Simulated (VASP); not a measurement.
**As: single point with PBE+D4**

The system is As, a slab with vacuum.

```
As
1.0
     3.59533    0.00000    0.00000
    -1.79767    3.11365    0.00000
     0.00000    0.00000   22.48000
As
2
Direct
  0.66667 0.33333 0.61409
  0.00000 0.00000 0.67597
```

```
Program             : VASP 6.6.1
Task                : single point
Functional          : PBE
Dispersion          : D4
Potentials or basis : VASP PAW PBE potentials, release 64 (As)
Cutoff              : 400 eV
k mesh              : 12 × 12 × 1
Occupations         : gaussian, width 0.04 eV
Spin                : no spin polarisation
```

| Item | Value |
| --- | --- |
| Largest force | 0.075 eV/Å |
| Band gap on the k mesh | 1.62 eV (least direct gap 1.97 eV) |
| Dispersion energy per atom | -0.244 eV |

Forces in eV/Å, atoms in the order of the input:
```
As   0.000  0.000 -0.075
As   0.000  0.000  0.075
```

Levels at points of the mesh, in eV from the valence-band top:
| k point | band 3 | band 4 | band 5 | band 6 | band 7 | band 8 |
| --- | --- | --- | --- | --- | --- | --- |
| (0.00, 0.00, 0.00) | -0.55 | 0.00 | 0.00 | 1.97 | 3.52 | 3.52 |
| (0.50, 0.00, 0.00) | -3.41 | -1.89 | -1.57 | 1.97 | 3.16 | 4.55 |

Wall time 50 s on 1 thread of Intel(R) Xeon(R) Processor (Emerald Rapids), on a shared host, peak memory 0.27 GiB.
